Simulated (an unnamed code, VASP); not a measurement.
## SnO2: VASP beside the unnamed code

Contents of INCAR:

```
  PREC = Accurate
  ENCUT = 520
  EDIFF = 1E-6
  ISMEAR = 0
  SIGMA = 0.05
  LREAL = F
  LASPH = T
  NELM = 60
  ALGO = Normal
  ISIF = 2
  LWAVE = F
  LCHARG = T
  GGA = PE
  IVDW = 12
  LELF = T
  LVHAR = T
  NBANDS = 35
```

KPOINTS

```
Automatic mesh
0
Gamma
  12 12 4
```

File POSCAR:

```
SnO2
1.0
    3.2972348909      0.0000000000      0.0000000000
   -1.6486174454      2.8554891778      0.0000000000
    0.0000000000      0.0000000000     10.1930719417
Sn O
2 4
Direct
    0.0000000000      0.0000000000      0.5000000000
    0.0000000000      0.0000000000      0.0000000000
    0.6666666667      0.3333333333      0.4017901367
    0.6666666667      0.3333333333      0.0982098633
    0.3333333333      0.6666666667      0.5982098633
    0.3333333333      0.6666666667      0.9017901367
```

Input for the unnamed code:

```yaml
crystal:
  lattice:
    - [3.2972348909, 0.0, 0.0]
    - [-1.6486174454, 2.8554891778, 0.0]
    - [0.0, 0.0, 10.1930719417]
  atoms:
    - { symbol: Sn, position: [0.0, 0.0, 0.5] }
    - { symbol: Sn, position: [0.0, 0.0, 0.0] }
    - { symbol: O, position: [0.6666666667, 0.3333333333, 0.4017901367] }
    - { symbol: O, position: [0.6666666667, 0.3333333333, 0.0982098633] }
    - { symbol: O, position: [0.3333333333, 0.6666666667, 0.5982098633] }
    - { symbol: O, position: [0.3333333333, 0.6666666667, 0.9017901367] }
basis:
  ecutwfc: 520.0
kpoints:
  mp_grid: { grid: [12, 12, 4] }
hamiltonian:
  xc: pbe
  dispersion: d3bj
scf:
  occupations: { method: gaussian, width: 0.05 }
output:
  forces: true
  stress: true
  eigenvalues: true
```

Alike in both runs: task single point; functional PBE; dispersion D3(BJ); k mesh 12 × 12 × 4; occupations gaussian, width 0.05 eV; no spin polarisation.

```csv
,VASP,unnamed code
version,VASP 6.6.1,unnamed code
potentials or method,"VASP PAW PBE potentials, release 64 (Sn_d, O)","scalar-relativistic, plane waves, PAW"
plane-wave cutoff (eV),520,520
valence electrons in the cell,52,52
```

|  | VASP | unnamed code | unnamed code less VASP |
| --- | --- | --- | --- |
| gap on the k mesh at the Fermi level (eV) | 1.52 | 1.54 | +0.024 |
| least direct gap on the mesh (eV) | 1.84 | 1.86 | +0.019 |
| pressure (GPa) | -6.3 | -6.7 | -0.47 |
| traceless stress, the component that is largest in VASP (GPa) | 4.70 | 5.03 | +0.325 |
| rms of the force components (eV/Å) | 0.126 | 0.148 | +0.0219 |

Atom by atom the forces differ by 0.022 eV/Å (rms over components).

Time and hardware:

- unnamed code: 2.9 s of wall time on 1 thread of an AMD EPYC 9R45 (Zen 5), started by `dft run input.yaml --threads 1 --pin off --max-ram 2048MiB --backend cpu --events-out ev --progress --plain --runs-dir out`.

Each run was timed once on a host shared with other jobs, which can slow it. A run may also have computed things that aren't shown. The unnamed code was a development build.
